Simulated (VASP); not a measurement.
## Mg3Be: single point with PBE

Mg3Be:

```
Mg Be
1.0
     0.00000    3.33396    3.33396
     3.33396    0.00000    3.33396
     3.33396    3.33396    0.00000
Mg Be
3 1
Direct
  0.25000 0.25000 0.25000
  0.75000 0.75000 0.75000
  0.50000 0.50000 0.50000
  0.00000 0.00000 0.00000
```

```yaml
Program: VASP 6.6.1
Task: single point
Functional: PBE
Potentials_or_basis: VASP PAW PBE potentials, release 64 (Mg, Be)
Cutoff: 600 eV
k_mesh: 12 × 12 × 12
Occupations: gaussian, width 0.1 eV
Spin: no spin polarisation
```

```
Pressure               : -0.1 GPa
Band gap on the k mesh : zero (bands 4 and 5 overlap by 1.86 eV)
```

Levels at points of the mesh, in eV from the Fermi level:
```tsv
k point	band 2	band 3	band 4	band 5	band 6	band 7
(0.00, 0.00, 0.00)	0.63	0.63	0.63	1.77	1.77	1.77
(0.50, 0.00, 0.00)	-5.29	0.00	0.00	0.89	0.89	1.86
(0.50, 0.50, 0.00)	-4.48	-1.88	-1.88	-1.12	-0.39	5.91
```

It took 39 s on 1 thread of Intel Xeon 8481C, on a shared host, peak memory 0.28 GiB.
